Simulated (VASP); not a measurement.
# MoSeO in VASP: notebook

Aim: see how the results for MoSeO move with the level of theory and the settings. Levels: PBE, r2SCAN. Tasks: single point.

All numbers are computed with VASP 6.6.1; they aren't measurements. Logs are shortened: lines on timing, memory, paths and dates and some standing lists are left out, and cuts for length are marked.

## (1) The cell of the first run

The cell holds a slab with vacuum, 3 atoms: a = 3.058 Å, b = 3.058 Å, c = 30.155 Å, α = 90.00°, β = 90.00°, γ = 120.00°.

## (2) Single point, PBE

File INCAR:

```
ALGO = Normal
DIPOL = 0.5 0.5 0.298
EDIFF = 1E-7
ENCUT = 520
GGA = PE
IDIPOL = 3
ISIF = 2
ISMEAR = -1
LASPH = True
LCHARG = False
LDIPOL = True
LREAL = False
LWAVE = False
NBANDS = 20
NELM = 100
PREC = Accurate
SIGMA = 0.02
```

File KPOINTS:

```
k-points
0
Gamma
  12 12 1
```

File POSCAR:

```
MoSeO
1.0
    3.0577182490      0.0000000000      0.0000000000
   -1.5288591245      2.6480616812      0.0000000000
    0.0000000000      0.0000000000     30.1549739584
Mo O Se
1 1 1
Direct
    0.3333333333      0.6666666667      0.3056664753
    0.6666666667      0.3333333333      0.3422271503
    0.6666666667      0.3333333333      0.2474810491
```

Potentials or basis: VASP PAW PBE potentials, release 64 (Mo_sv, O, Se).

The run is started by

```sh
> cat potpaw_PBE.64/Mo_sv/POTCAR potpaw_PBE.64/O/POTCAR potpaw_PBE.64/Se/POTCAR > POTCAR
> mpirun -np 1 vasp_std > vasp.out
```

OUTCAR:

```text
EDIFF = 1E-7
   ENCUT = 520
   GGA = PE
   ISIF = 2
   ISMEAR = -1
   LASPH = True
   LREAL = False
   NELM = 100
   PREC = Accurate

 ion  position               nearest neighbor table
   1  0.333  0.667  0.306-   2 2.08   2 2.08   2 2.08   3 2.49   3 2.49   3 2.49
   2  0.667  0.333  0.342-   1 2.08   1 2.08   1 2.08
   3  0.667  0.333  0.247-   1 2.49   1 2.49   1 2.49

  LATTYP: Found a hexagonal cell.
 ALAT       =     3.0577182490
 C/A-ratio  =     9.8619203938

  Lattice vectors:

 A1 = (   3.0577182490,   0.0000000000,   0.0000000000)
 A2 = (  -1.5288591245,   2.6480616812,   0.0000000000)
 A3 = (   0.0000000000,   0.0000000000,  30.1549739584)

Analysis of symmetry for initial positions (statically):
=====================================================================
 Subroutine PRICEL returns:
 Original cell was already a primitive cell.

 Routine SETGRP: Setting up the symmetry group for a
 hexagonal supercell.

 Subroutine GETGRP returns: Found  6 space group operations
 (whereof  6 operations were pure point group operations)
 out of a pool of 24 trial point group operations.

The static configuration has the point symmetry C_3v.

Analysis of symmetry for dynamics (positions and initial velocities):
=====================================================================
 Subroutine PRICEL returns:
 Original cell was already a primitive cell.

 Routine SETGRP: Setting up the symmetry group for a
 hexagonal supercell.

 Subroutine GETGRP returns: Found  6 space group operations
 (whereof  6 operations were pure point group operations)
 out of a pool of 24 trial point group operations.

The dynamic configuration has the point symmetry C_3v.

 Subroutine INISYM returns: Found  6 space group operations
 (whereof  6 operations are pure point group operations),
 and found     1 'primitive' translations

----------------------------------------------------------------------------------------

                                     Primitive cell

  volume of cell :     244.1656

  direct lattice vectors                    reciprocal lattice vectors
     3.057718249  0.000000000  0.000000000     0.327041251  0.188817354  0.000000000
    -1.528859125  2.648061681  0.000000000     0.000000000  0.377634708  0.000000000
     0.000000000  0.000000000 30.154973958     0.000000000  0.000000000  0.033162025

  length of vectors
     3.057718249  3.057718249 30.154973958     0.377634708  0.377634708  0.033162025

  position of ions in fractional coordinates (direct lattice)
     0.333333333  0.666666667  0.305666475
     0.666666667  0.333333333  0.342227150
     0.666666667  0.333333333  0.247481049

  ion indices of the primitive-cell ions
   primitive index   ion index
                 1           1
                 2           2
                 3           3

----------------------------------------------------------------------------------------

 KPOINTS: k-points

Automatic generation of k-mesh.
 Grid dimensions read from file:
 generate k-points for:   12   12    1

 Generating k-lattice:

  Cartesian coordinates                     Fractional coordinates (reciprocal lattice)
     0.027253438  0.015734780  0.000000000     0.083333333 -0.000000000  0.000000000
     0.000000000  0.031469559  0.000000000     0.000000000  0.083333333  0.000000000
     0.000000000  0.000000000  0.033162025     0.000000000  0.000000000  1.000000000

  Length of vectors
     0.031469559  0.031469559  0.033162025

  Shift w.r.t. Gamma in fractional coordinates (k-lattice)
     0.000000000  0.000000000  0.000000000

 Subroutine IBZKPT returns following result:
 ===========================================

 Found     19 irreducible k-points:

 Following reciprocal coordinates:
            Coordinates               Weight
  0.000000  0.000000  0.000000      1.000000
  0.083333  0.000000  0.000000      6.000000
  0.166667  0.000000  0.000000      6.000000
  0.250000 -0.000000  0.000000      6.000000
  0.333333 -0.000000  0.000000      6.000000
  0.416667  0.000000  0.000000      6.000000
[... 11 lines left out ...]
  0.333333  0.250000  0.000000     12.000000
  0.333333  0.333333  0.000000      2.000000
   k-points           NKPTS =     19   k-points in BZ     NKDIM =     19   number of bands    NBANDS=     20
   number of dos      NEDOS =    301   number of ions     NIONS =      3
   total plane-waves  NPLWV = 129024
   dimension x,y,z NGX =    24 NGY =   24 NGZ =  224
   dimension x,y,z NGXF=    48 NGYF=   48 NGZF=  448
   ions per type =               1   1   1
   NGX,Y,Z   is equivalent  to a cutoff of  13.05, 13.05, 12.35 a.u.
   NGXF,Y,Z  is equivalent  to a cutoff of  26.10, 26.10, 24.70 a.u.
 SYSTEM =  unknown system
   PREC   = accura    normal or accurate (medium, high low for compatibility)
   ISTART =      0    job   : 0-new  1-cont  2-samecut
   ICHARG =      2    charge: 1-file 2-atom 10-const
   ISPIN  =      1    spin polarized calculation?
   LNONCOLLINEAR =      F non collinear calculations
   LSORBIT =      F    spin-orbit coupling
   LASPH  =      T    aspherical Exc in radial PAW
   ENCUT  =  520.0 eV  38.22 Ry    6.18 a.u.   5.69  5.69 56.07*2*pi/ulx,y,z
   NELM   =    100;   NELMIN=  2; NELMDL= -5     # of ELM steps
   EDIFF  = 0.1E-06   stopping-criterion for ELM
   LREAL  =      F    real-space projection
   EDIFFG = 0.1E-05   stopping-criterion for IOM
   NSW    =      0    number of steps for IOM
   IBRION =     -1    ionic relax: 0-MD 1-quasi-New 2-CG
   NFREE  =      0    steps in history (QN), initial steepest desc. (CG)
   ISIF   =      2    stress and relaxation
   ISYM   =      2    0-nonsym 1-usesym 2-fastsym
   POTIM  = 0.5000    time-step for ionic-motion
   TEBEG  =    0.0;   TEEND  =   0.0 temperature during run
   PSTRESS=    0.0 pullay stress
   NELECT =      26.0000    total number of electrons
   NUPDOWN=      -1.0000    fix difference up-down
   EMIN   =  10.00;   EMAX   =-10.00  energy-range for DOS
   EFERMI =   0.00;   METHOD = LEGACY
   ISMEAR =    -1;   SIGMA  =   0.02  broadening in eV -4-tet -1-fermi 0-gaus
   EFERMI_NEDOS =   21; number of points for ismear=-14 and -15
   IALGO  =     38    algorithm
   IMIX   =      4    mixing-type and parameters
     AMIX     =   0.40;   BMIX     =  1.00
     AMIX_MAG =   1.60;   BMIX_MAG =  1.00
  volume/ion in A,a.u.               =      81.39       549.24
  Fermi-wavevector in a.u.,A,eV,Ry     =   0.775957  1.466347  8.192198  0.602110
  Thomas-Fermi vector in A             =   1.878334
   LORBIT       =      0    0 simple, 1 ext, 2 COOP (PROOUT), +10 PAW based schemes
   GGA     = PE    functional components
[... 5 lines left out ...]
 non-spin polarized calculation
  energy-cutoff  :      520.00
  volume of cell :      244.17
 maximum number of plane-waves:      6605
 NGX is ok and might be reduce to    24
   NGX = 11   NGY = 11   NGZ =113

 number of electron      26.0000003 magnetization

 dipolmoment           0.000000      0.000000      0.101955 electrons x Angstroem

 Free energy of the ion-electron system (eV)
  ---------------------------------------------------
  ext. energy  EPLUGINS =         0.00000000
  ---------------------------------------------------
  free energy    TOTEN  =       -22.77072131 eV

  energy without entropy =      -22.77072131  energy(sigma->0) =      -22.77072131

 E-fermi :  -2.5377     XC(G=0):  -2.4366

 val. band max:       -2.9145029649   @ k =   0.0000   0.0000   0.0000
 cond. band min:      -2.1275459549   @ k =   0.3333   0.3333   0.0000
 fundamental gap:      0.7869570099
 Fermi energy:        -2.5377385153

 k-point     1 :       0.0000    0.0000    0.0000
  band No.  band energies     occupation
      1     -64.8806      2.00000
      2     -39.0777      2.00000
      3     -38.6930      2.00000
      4     -38.6930      2.00000
      5     -21.9011      2.00000
      6     -18.3785      2.00000
[... 12 lines left out ...]
     19       1.4257      0.00000
     20       1.7787      0.00000

 k-point     2 :       0.0833    0.0000    0.0000
  band No.  band energies     occupation
      1     -64.8763      2.00000
      2     -39.0696      2.00000
      3     -38.7330      2.00000
      4     -38.7015      2.00000
      5     -21.8650      2.00000
      6     -18.2889      2.00000
[... 12 lines left out ...]
     19       1.6012      0.00000
     20       2.0414      0.00000

 k-point     3 :       0.1667    0.0000    0.0000
  band No.  band energies     occupation
      1     -64.8647      2.00000
      2     -39.0475      2.00000
      3     -38.8410      2.00000
      4     -38.7248      2.00000
      5     -21.7744      2.00000
      6     -18.0212      2.00000
[... 12 lines left out ...]
     19       2.0607      0.00000
     20       2.6357      0.00000

 k-point     4 :       0.2500   -0.0000    0.0000
  band No.  band energies     occupation
      1     -64.8488      2.00000
      2     -39.0225      2.00000
      3     -38.9804      2.00000
      4     -38.7564      2.00000
      5     -21.6694      2.00000
      6     -17.5891      2.00000
[... 12 lines left out ...]
     19       2.7993      0.00000
     20       3.4052      0.00000

 k-point     5 :       0.3333   -0.0000    0.0000
  band No.  band energies     occupation
      1     -64.8328      2.00000
      2     -39.1313      2.00000
      3     -38.9826      2.00000
      4     -38.7878      2.00000
      5     -21.5846      2.00000
      6     -17.0511      2.00000
[... 12 lines left out ...]
     19       3.8176      0.00000
     20       4.2416      0.00000
[... 238 lines left out ...]
      6     -16.1758      2.00000
[... 12 lines left out ...]
     19       5.8187      0.00000
     20       6.4929      0.00000

 k-point    17 :       0.2500    0.2500    0.0000
  band No.  band energies     occupation
      1     -64.8168      2.00000
      2     -39.1661      2.00000
      3     -38.9527      2.00000
      4     -38.9282      2.00000
      5     -21.5036      2.00000
      6     -16.3823      2.00000
[... 12 lines left out ...]
     19       5.0077      0.00000
     20       5.4870      0.00000

 k-point    18 :       0.3333    0.2500    0.0000
  band No.  band energies     occupation
      1     -64.8110      2.00000
      2     -39.1745      2.00000
      3     -38.9840      2.00000
      4     -38.9409      2.00000
      5     -21.4779      2.00000
      6     -16.0802      2.00000
[... 12 lines left out ...]
     19       5.9505      0.00000
     20       6.2217      0.00000

 k-point    19 :       0.3333    0.3333    0.0000
  band No.  band energies     occupation
      1     -64.8088      2.00000
      2     -39.1399      2.00000
      3     -39.0426      2.00000
      4     -38.9369      2.00000
      5     -21.4670      2.00000
      6     -15.9669      2.00000
[... 12 lines left out ...]
     19       5.5946      0.00000
     20       7.2490      0.00000

------------------------ aborting loop because EDIFF is reached ----------------------------------------

 vacuum level on the upper side and lower side of the slab       (xc-potential included)         1.110        -1.129

  FORCE on cell =-STRESS in cart. coord.  units (eV):
  Direction    XX          YY          ZZ          XY          YZ          ZX
  --------------------------------------------------------------------------------------
  -------------------------------------------------------------------------------------
  Total        0.7672178      0.7672178      0.9870117     -0.0000000      0.0000000     -0.0000000
  in kB        5.0343651      5.0343651      6.4766191     -0.0000000      0.0000000     -0.0000000
  external PRESSURE =       5.5151165 kB  Pullay stress =       0.0000000 kB

 VOLUME and BASIS-vectors are now :
 -----------------------------------------------------------------------------
  energy-cutoff  :      520.00
  volume of cell :      244.17
      direct lattice vectors                 reciprocal lattice vectors
     3.057718249  0.000000000  0.000000000     0.327041251  0.188817354  0.000000000
    -1.528859125  2.648061681  0.000000000     0.000000000  0.377634708  0.000000000
     0.000000000  0.000000000 30.154973958     0.000000000  0.000000000  0.033162025

 POSITION                                       TOTAL-FORCE (eV/Angst)
 -----------------------------------------------------------------------------------
     -0.00000      1.76537      9.21736         0.000000      0.000000      0.102389
      1.52886      0.88269     10.31985        -0.000000      0.000000      0.292414
      1.52886      0.88269      7.46278        -0.000000     -0.000000     -0.394803
 -----------------------------------------------------------------------------------
    total drift:                                0.000000     -0.000000      0.000922

  FREE ENERGIE OF THE ION-ELECTRON SYSTEM (eV)
  ---------------------------------------------------
  free  energy   TOTEN  =       -22.7707213054 eV

  energy  without entropy=      -22.7707213053  energy(sigma->0) =      -22.77072131

 vacuum level on the upper side and lower side of the slab         3.471         1.190
```

It took 60 s on 1 thread of Intel Xeon 6975P-C (Granite Rapids), shared host; peak memory 0.4 GiB.

Results:

* Free energy: -22.7707 eV
* Largest force: 0.395 eV/Å
* Band gap on the k mesh: 0.79 eV (least direct gap 1.98 eV)

Forces in eV/Å, atoms in the order of the input:
```
Mo   0.000  0.000  0.102
O    0.000  0.000  0.292
Se   0.000  0.000 -0.395
```

Caveat: semilocal functionals underestimate gaps, and a narrow one can read as zero.

## (3) Single point, r2SCAN (strain -4.0%)

File POSCAR:

```
MoSeO
1.0
    2.9354095190      0.0000000000      0.0000000000
   -1.4677047595      2.5421392140      0.0000000000
    0.0000000000      0.0000000000     30.1549739584
Mo O Se
1 1 1
Direct
    0.3333333333      0.6666666667      0.3056674364
    0.6666666667      0.3333333333      0.3436741851
    0.6666666667      0.3333333333      0.2460330531
```

File INCAR.step1:

```
PREC     = Accurate       # precision mode
ENCUT    = 520            # plane-wave cutoff, eV
ISMEAR   = 0              # smearing method
SIGMA    = 0.01           # smearing width, eV
LREAL    = F              # projectors in reciprocal space
LASPH    = T              # aspherical terms in the spheres
NELM     = 60             # most SCF steps
LDIPOL   = T            
IDIPOL   = 3            
DIPOL    = 0.5 0.5 0.298
NBANDS   = 20             # bands
GGA      = PE             # functional
ALGO     = Normal         # electronic algorithm
EDIFF    = 1E-4           # SCF threshold, eV
LWAVE    = T              # write WAVECAR
LCHARG   = F              # write CHGCAR
```

File INCAR.step2:

```
PREC     = Accurate       # precision mode
ENCUT    = 520            # plane-wave cutoff, eV
EDIFF    = 1E-6           # SCF threshold, eV
ISMEAR   = 0              # smearing method
SIGMA    = 0.01           # smearing width, eV
LREAL    = F              # projectors in reciprocal space
LASPH    = T              # aspherical terms in the spheres
NELM     = 60             # most SCF steps
ALGO     = Normal         # electronic algorithm
ISIF     = 2              # what is computed and relaxed
LWAVE    = F              # write WAVECAR
LCHARG   = T              # write CHGCAR
LDIPOL   = T            
IDIPOL   = 3            
DIPOL    = 0.5 0.5 0.298
METAGGA  = R2SCAN         # meta-GGA
LMIXTAU  = T            
LELF     = T              # ELF
LVHAR    = T            
LVACPOTAV= T            
NBANDS   = 20             # bands
ISTART   = 1
```

File KPOINTS:

```
Automatic mesh
0
Gamma
  12 12 1
```

Potentials or basis: VASP PAW PBE potentials, release 64 (Mo_sv, O, Se).

The run is started by

```sh
> cat potpaw_PBE.64/Mo_sv/POTCAR potpaw_PBE.64/O/POTCAR potpaw_PBE.64/Se/POTCAR > POTCAR
> cp INCAR.step1 INCAR
> mpirun -np 1 vasp_std > vasp.out
> cp INCAR.step2 INCAR
> mpirun -np 1 vasp_std > vasp.out
```

It took 4.1 min on 1 thread of Intel Xeon 6975P-C (Granite Rapids), shared host; peak memory 0.44 GiB.

It converged, with:

| Item | Value |
| --- | --- |
| Free energy | -49.7078 eV |
| Largest force | 0.090 eV/Å |
| Band gap on the k mesh | 1.49 eV (least direct gap 2.34 eV) |

Forces on the atoms (eV/Å):
```
Mo   0.000  0.000 -0.027
O    0.000  0.000  0.090
Se   0.000  0.000 -0.064
```

Levels at points of the mesh, in eV from the valence-band top:
```
           k point  band 11  band 12  band 13  band 14  band 15  band 16
(0.00, 0.00, 0.00)    -1.20    -1.20     0.00     2.74     2.74     3.93
(0.50, 0.00, 0.00)    -3.14    -1.25    -0.98     1.97     2.84     3.80
```

Caveat: the cell differs from its parent crystal (strain -4.0%); the PAW data sets were made with another functional, which shifts forces and pressure a little.

## (4) Single point, r2SCAN (strain -1.5%)

File POSCAR:

```
MoSeO
1.0
    3.0118524752      0.0000000000      0.0000000000
   -1.5059262376      2.6083407560      0.0000000000
    0.0000000000      0.0000000000     30.1549739584
Mo O Se
1 1 1
Direct
    0.3333333333      0.6666666667      0.3056667527
    0.6666666667      0.3333333333      0.3427409683
    0.6666666667      0.3333333333      0.2469669537
```

File INCAR.step1:

```
  PREC = Accurate
  ENCUT = 520
  ISMEAR = 0
  SIGMA = 0.01
  LREAL = F
  LASPH = T
  NELM = 80
  LDIPOL = T
  IDIPOL = 3
  DIPOL = 0.5 0.5 0.298
  NBANDS = 20
  GGA = PE
  ALGO = Normal
  EDIFF = 1E-4
  LWAVE = T
  LCHARG = F
```

File INCAR.step2:

```
  PREC = Accurate
  ENCUT = 520
  EDIFF = 1E-7
  ISMEAR = 0
  SIGMA = 0.01
  LREAL = F
  LASPH = T
  NELM = 80
  ALGO = Normal
  ISIF = 2
  LWAVE = F
  LCHARG = F
  LDIPOL = T
  IDIPOL = 3
  DIPOL = 0.5 0.5 0.298
  METAGGA = R2SCAN
  LMIXTAU = T
  NBANDS = 20
  ISTART = 1
```

File KPOINTS:

```
regular mesh
0
Gamma
  12 12 1
```

The run is started by

```sh
> cat potpaw_PBE.64/Mo_sv/POTCAR potpaw_PBE.64/O/POTCAR potpaw_PBE.64/Se/POTCAR > POTCAR
> cp INCAR.step1 INCAR
> mpirun -np 1 vasp_std > vasp.out
> cp INCAR.step2 INCAR
> mpirun -np 1 vasp_std > vasp.out
```

It took 4.5 min on 1 thread of Intel Xeon 6975P-C (Granite Rapids), shared host; peak memory 0.45 GiB.

It converged, with:

```yaml
Free_energy: -49.8824 eV
Largest_force: 0.078 eV/Å
Band_gap_on_the_k_mesh: 1.12 eV (least direct gap 2.25 eV)
```

Forces on the atoms (eV/Å):
```
Mo   0.000  0.000 -0.019
O    0.000  0.000  0.078
Se   0.000  0.000 -0.059
```

Levels at points of the mesh, in eV from the valence-band top:
```tsv
k point	band 10	band 11	band 12	band 13	band 14	band 15	band 16	band 17
(0.00, 0.00, 0.00)	-4.00	-1.65	-1.65	0.00	2.40	2.40	3.36	3.36
(0.50, 0.00, 0.00)	-4.96	-3.16	-1.75	-1.12	1.68	2.25	3.31	4.20
```

Caveat: the cell differs from its parent crystal (strain -1.5%); the PAW data sets were made with another functional, which shifts forces and pressure a little.

## (5) The runs side by side

| level | cell | smearing | gap on the mesh (eV) | largest force (eV/Å) |
| --- | --- | --- | --- | --- |
| PBE | a = 3.058, b = 3.058, c = 30.155 Å, angles 90.0, 90.0, 120.0°, 3 atoms, atomic positions A | fermi-dirac 0.02 eV | 0.79 | 0.39 |
| r2SCAN | a = 2.935, b = 2.935, c = 30.155 Å, angles 90.0, 90.0, 120.0°, 3 atoms, atomic positions B | gaussian 0.01 eV | 1.49 | 0.09 |
| r2SCAN | a = 3.012, b = 3.012, c = 30.155 Å, angles 90.0, 90.0, 120.0°, 3 atoms, atomic positions C | gaussian 0.01 eV | 1.12 | 0.08 |

Alike in all rows: task single point; potentials or basis VASP PAW PBE potentials, release 64 (Mo_sv, O, Se); no spin polarisation; k mesh 12 × 12 × 1; cutoff (eV) 520.

Caveats: the PAW data sets were made with another functional, which shifts forces and pressure a little (at least some runs); semilocal functionals underestimate gaps, and a narrow one can read as zero (at least some runs).

Total energies depend on the potentials used, so only differences within one code and one set of settings carry meaning.
